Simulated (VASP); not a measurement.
The system is Hf2Ti2Ge3.

```xyz
7
Lattice="2.6936 1.5552 4.3986 -2.6936 1.5552 4.3986 0.0000 -3.1103 4.3986" Properties=species:S:1:pos:R:3 pbc="T T T"
Hf    0.0000    0.0000    0.0000
Hf    0.0000    0.0000    6.5980
Ti    0.0000    0.0000    9.4351
Ti    0.0000    0.0000    3.7608
Ge    1.3468    0.7776    2.1993
Ge    0.0000   -1.5552    2.1993
Ge   -1.3468    0.7776    2.1993
```

The cell was generated, and may not be a known phase.

- Program: VASP 6.6.1
- Task: relaxation of cell and atoms
- Functional: PBE
- Potentials or basis: VASP PAW PBE potentials, release 64 (Hf_pv, Ti_sv, Ge_d)
- Cutoff: 600 eV
- k mesh: 4 × 4 × 4
- Occupations: gaussian, width 0.2 eV
- Spin: no spin polarisation

At the start: pressure 38.6 GPa; volume 15.79 Å³/atom.

Task: How do energy, volume and symmetry change on relaxing?

Result: Over 10 steps the energy falls by 576.6 meV/atom and the volume is 18.49 Å³/atom (+17.0 %); space group R-3m (No. 166, to 0.1 Å) before and after.

The path:
```
step  energy change (eV)  largest force (eV/Å)  pressure (GPa)  volume (Å³)
   1              0.0000                8.4823           38.59       110.55
   2              0.4343                1.1438          -18.01       183.07
   3             -3.8266                0.4313           -4.92       137.84
   4             -3.8661                0.7003           -3.13       135.56
   5             -3.8731                0.8969           -1.85       134.05
   6             -3.9834                0.5531           -0.16       130.76
   7             -4.0183                0.2107            1.66       127.89
   8             -4.0298                0.2442           -0.87       130.22
   9             -4.0347                0.0899            0.00       129.38
  10             -4.0359                0.0519            0.02       129.40
```

Final structure:
```
CELL_PARAMETERS angstrom
2.77262 1.60077 4.85921
-2.77262 1.60077 4.85921
0.00000 -3.20155 4.85921
ATOMIC_POSITIONS crystal
Hf 0.00000 0.00000 0.00000
Hf 0.50000 0.50000 0.50000
Ti 0.69405 0.69405 0.69405
Ti 0.30595 0.30595 0.30595
Ge 0.50000 0.00000 0.00000
Ge 0.00000 0.00000 0.50000
Ge 0.00000 0.50000 0.00000
```

Caveat: the volume moved by over 15 % at a fixed basis, so the end points are rough; the relaxation stopped at a loose force limit of 0.08 eV/Å, so its end isn't a converged minimum.

The PBE cell relaxation behind this (7 atoms in its input) needed 16 min (wall time) on one MPI rank of AMD EPYC 7R13 (Zen 3). Launch command: `mpirun -np 1 vasp_std > vasp.out`. The host was shared, so the time is rough.
